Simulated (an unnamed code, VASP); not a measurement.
Two plane-wave programs on CoO

File INCAR:

```
ALGO = Normal
EDIFF = 1E-6
ENCUT = 520
GGA = PE
ISIF = 2
ISMEAR = 0
ISPIN = 2
LASPH = T
LCHARG = F
LDAU = T
LDAUJ = 0 0
LDAUL = 2 -1
LDAUPRINT = 1
LDAUTYPE = 2
LDAUU = 3.32 0
LMAXMIX = 4
LORBIT = 11
LREAL = F
LWAVE = F
MAGMOM = 3 -1
NBANDS = 18
NELM = 150
PREC = Accurate
SIGMA = 0.02
```

KPOINTS

```
k-points
0
Gamma
  12 12 12
```

File POSCAR:

```
CoO
1.0
    1.5054695445      0.8691832468      2.4399269062
   -1.5054695445      0.8691832468      2.4399269062
    0.0000000000     -1.7383664936      2.4399269062
Co O
1 1
Direct
    0.0000000000      0.0000000000      0.0000000000
    0.5000000000      0.5000000000      0.5000000000
```

Input for the unnamed code:

```yaml
crystal:
  lattice:
    - [1.5054695445, 0.8691832468, 2.4399269062]
    - [-1.5054695445, 0.8691832468, 2.4399269062]
    - [0.0, -1.7383664936, 2.4399269062]
  atoms:
    - { symbol: Co, position: [0.0, 0.0, 0.0], spin: 3.0 }
    - { symbol: O, position: [0.5, 0.5, 0.5], spin: -1.0 }
basis:
  ecutwfc: 420
kpoints:
  mp_grid: { grid: [12, 12, 12] }
hamiltonian:
  xc: pbe
  hubbard: { sites: [{ species: Co, l: d, u_eff: 3.32 }] }
scf:
  occupations: { method: gaussian, width: 0.02 }
output:
  forces: true
  stress: true
  eigenvalues: true
  populations: true
magnetization:
  spin_polarized: true
```

Alike in both runs: task single point; functional PBE; k mesh 12 × 12 × 12; occupations gaussian, width 0.02 eV; collinear spin; Hubbard terms Co d U = 3.32 eV.

|  | VASP | unnamed code |
| --- | --- | --- |
| version | VASP 6.6.1 | unnamed code |
| potentials or method | VASP PAW PBE potentials, release 64 (Co, O) | scalar-relativistic, plane waves, PAW |
| plane-wave cutoff (eV) | 520 | 420 |
| valence electrons in the cell | 15 | 23 |

The unnamed code gave:

```
pressure (GPa)                                                : 10.5
traceless stress, the component that is largest in VASP (GPa) : 1.12
net moment per atom (μB)                                      : 1.50
size of the moment on the site where the two differ most (μB) : 2.60
```

What did VASP give for the same quantities?

Pressure (GPa): 1.8; traceless stress, the component that is largest in VASP (GPa): -0.99; net moment per atom (μB): 1.50; size of the moment on the site where the two differ most (μB): 2.73.

Site moments also hang on the region over which each program counts them. The programs project onto different local orbitals, so the same U acts differently, and such runs can settle in different states. VASP's potentials hold 15 valence electrons a cell and the unnamed code's 23, so a difference there can come from the potentials and not from the codes. The unnamed code's warnings: stability check not made.
